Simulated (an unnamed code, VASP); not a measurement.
**MoS2 in VASP and in the unnamed code**

Contents of INCAR:

```
SYSTEM = MoS2
PREC = Accurate
ENCUT = 520
EDIFF = 1E-6
ISMEAR = 0
SIGMA = 0.05
LREAL = .False.
LASPH = .True.
NELM = 300
ALGO = All
ISIF = 2
LWAVE = .False.
LCHARG = .False.
ISPIN = 2
MAGMOM = 0.22 -0.07 -0.07
LORBIT = 11
LMAXMIX = 4
LDAU = .True.
LDAUTYPE = 2
LDAUL = 2 -1
LDAUU = 6 0
LDAUJ = 0 0
LDAUPRINT = 1
GGA = PS
NBANDS = 24
GGA_COMPAT = .False.
ISEARCH = 1
KPAR = 4
```

The input KPOINTS:

```
Automatic mesh
0
Gamma
  7 7 7
  0 0 0
```

The input POSCAR:

```
MoS2
1.0
    1.5855002900      0.9153890200      6.1149982500
   -1.5855002900      0.9153890200      6.1149982500
    0.0000000000     -1.8307780400      6.1149982500
Mo S
1 2
Direct
    0.0000000000      0.0000000000      0.0000000000
    0.7500000000      0.7500000000      0.7500000000
    0.2500000000      0.2500000000      0.2500000000
```

Input for the unnamed code:

```yaml
crystal:
  lattice:
    - [1.58550029, 0.91538902, 6.11499825]
    - [-1.58550029, 0.91538902, 6.11499825]
    - [0.0, -1.83077804, 6.11499825]
  atoms:
    - { symbol: Mo, position: [0.0, 0.0, 0.0], spin: 0.3 }
    - { symbol: S, position: [0.75, 0.75, 0.75] }
    - { symbol: S, position: [0.25, 0.25, 0.25] }
basis:
  ecutwfc: 420
  ecutrho_ratio: 4
kpoints:
  mp_grid: { grid: [7, 7, 7] }
hamiltonian:
  xc: pbesol
  hubbard:
    sites:
      - { site: 0, l: d, u_eff: 6.0, starting_ns: [{ spin: up, occupation_matrix: s0up }, { spin: down, occupation_matrix: s0down }] }
    occupation_matrices:
      s0up:
        matrix:
          - [0.02, 0.0, 0.0, 0.0, 0.0]
          - [0.0, 0.97, 0.0, 0.0, 0.0]
          - [0.0, 0.0, 0.02, 0.0, 0.0]
          - [0.0, 0.0, 0.0, 0.02, 0.0]
          - [0.0, 0.0, 0.0, 0.0, 0.02]
      s0down:
        matrix:
          - [0.97, 0.0, 0.0, 0.0, 0.0]
          - [0.0, 0.02, 0.0, 0.0, 0.0]
          - [0.0, 0.0, 0.02, 0.0, 0.0]
          - [0.0, 0.0, 0.0, 0.02, 0.0]
          - [0.0, 0.0, 0.0, 0.0, 0.02]
    ns_hold: until_converged
scf:
  occupations: { method: gaussian, width: 0.05 }
  lower_state_search: "off"
  max_iter: 150
output:
  forces: true
  stress: true
  eigenvalues: true
  populations: true
  hubbard: { sites: [{ site: 0, l: d }] }
magnetization:
  spin_polarized: true
```

Alike in both runs: task single point; functional PBEsol; k mesh 7 × 7 × 7; occupations gaussian, width 0.05 eV; collinear spin; Hubbard terms Mo d U = 6.0 eV.

```csv
,VASP,unnamed code
version,VASP 6.6.1,unnamed code
potentials or method,"VASP PAW PBE potentials, release 64 (Mo_sv, S)","scalar-relativistic, plane waves, PAW"
plane-wave cutoff (eV),520,420
valence electrons in the cell,26,26
```

```tsv
	VASP	unnamed code	unnamed code less VASP
gap on the k mesh at the Fermi level (eV)	none	none	-
pressure (GPa)	10.8	11.7	+0.83
traceless stress, the component that is largest in VASP (GPa)	-1.60	-3.11	-1.508
rms of the force components (eV/Å)	0.470	0.426	-0.0441
net moment per atom (μB)	0.00	0.04	+0.036
size of the moment on the site where the two differ most (μB)	0.09	0.20	+0.112
```

VASP's potentials were made for PBE, not for PBEsol. Site moments also hang on the region over which each program counts them. The programs project onto different local orbitals, so the same U acts differently, and such runs can settle in different states. Atom by atom the forces differ by 0.086 eV/Å (rms over components). A gap of «none» marks a metal or a gap that the smearing closes. The unnamed code's warnings: filled band counts differ across k points, specified occupation not kept, symmetry narrowed by occupation matrices.

How long it took:

- unnamed code: 49 s of wall time on 2 threads of an Arm Neoverse N1, started by `dft run input.yaml --threads 2 --pin off --max-ram 3072MiB --backend cpu --events-out ev --progress --plain --runs-dir out`.

Each run was timed once on a shared host, so it is rough. A run may also have computed things that aren't shown. The unnamed code was a development build.
